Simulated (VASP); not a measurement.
Input of a VASP 6.6.1 run:

Contents of INCAR:

```
PREC = Accurate ; ENCUT = 500
EDIFF = 1E-6 ; ISMEAR = -1
SIGMA = 0.1 ; LREAL = False
LASPH = True ; NELM = 120
ALGO = Normal ; ISIF = 2
LWAVE = False ; LCHARG = True
GGA = PE ; LELF = True
LVHAR = True ; NBANDS = 31
GGA_COMPAT = False
```

KPOINTS

```
regular mesh
0
Gamma
  5 5 5
```

Contents of POSCAR:

```
SiW3
1.0
   -2.6061750000      2.6061750000      2.6061750000
    2.6061750000     -2.6061750000      2.6061750000
    2.6061750000      2.6061750000     -2.6061750000
Si W
1 3
Direct
    0.0000000000      0.0000000000      0.0000000000
    0.5000000000      0.5000000000      0.0000000000
    0.5000000000      0.0000000000      0.5000000000
    0.0000000000      0.5000000000      0.5000000000
```

Potentials or basis: VASP PAW PBE potentials, release 64 (Si, W_sv).

Launch:

```sh
$ cat potpaw_PBE.64/Si/POTCAR potpaw_PBE.64/W_sv/POTCAR > POTCAR
$ mpirun -np 1 vasp_std > vasp.out
```

(1) What does it give for the band gap on the k mesh?

(2) Estimate the pressure.

## Answers

(1) zero (bands 23 and 24 overlap by 1.13 eV).

(2) -1.0 GPa.

Caveat: spin-orbit coupling is left out, which moves the levels of the heavy elements.

Cost: the PBE single point behind this (4 atoms in its input) took 33 s on one MPI rank of Intel Xeon Platinum 8259CL (Skylake/Cascade Lake). The host was shared with other jobs, which can slow a run.
